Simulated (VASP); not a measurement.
Set up this calculation in VASP 6.6.1, as the native input.

| Property | Result |
| --- | --- |
| Task | single point |
| Functional | PBE |
| Potentials or basis | VASP PAW PBE potentials, release 64 (Na_pv, Cl) |
| Cutoff | 500 eV |
| k mesh | 8 × 8 × 8 |
| Occupations | gaussian, width 0.01 eV |
| Spin | no spin polarisation |
| Dipole correction | no |
| Further INCAR settings | ALGO = Normal; EDIFF = 1e-06; NBANDS = 14 |

The structure of NaCl lies in POSCAR:

```
NaCl
1.0
    3.4595458397      0.0000000000      0.0000000000
    0.0000000000      3.4595458397      0.0000000000
    0.0000000000      0.0000000000      3.4595458397
Na Cl
1 1
Direct
    0.0000000000      0.0000000000      0.0000000000
    0.5000000000      0.5000000000      0.5000000000
```

The input as run:

INCAR

```
PREC = Accurate
ENCUT = 500
EDIFF = 1E-6
ISMEAR = 0
SIGMA = 0.01
LREAL = False
LASPH = True
NELM = 120
ALGO = Normal
ISIF = 2
LWAVE = False
LCHARG = False
GGA = PE
NBANDS = 14
GGA_COMPAT = False
```

KPOINTS

```
Automatic mesh
0
Gamma
  8 8 8
```

Potentials or basis: VASP PAW PBE potentials, release 64 (Na_pv, Cl).

The run is started by

```bash
$ cat potpaw_PBE.64/Na_pv/POTCAR potpaw_PBE.64/Cl/POTCAR > POTCAR
$ mpirun -np 1 vasp_std > vasp.out
```

Results of the run:

The pressure is 1.1 GPa. The band gap on the k mesh is 4.10 eV (least direct gap 4.63 eV).

Run time: 6.6 s on 1 thread of Intel(R) Xeon(R) 6975P-C (Granite Rapids), with other jobs on the host, peak memory 0.15 GiB.
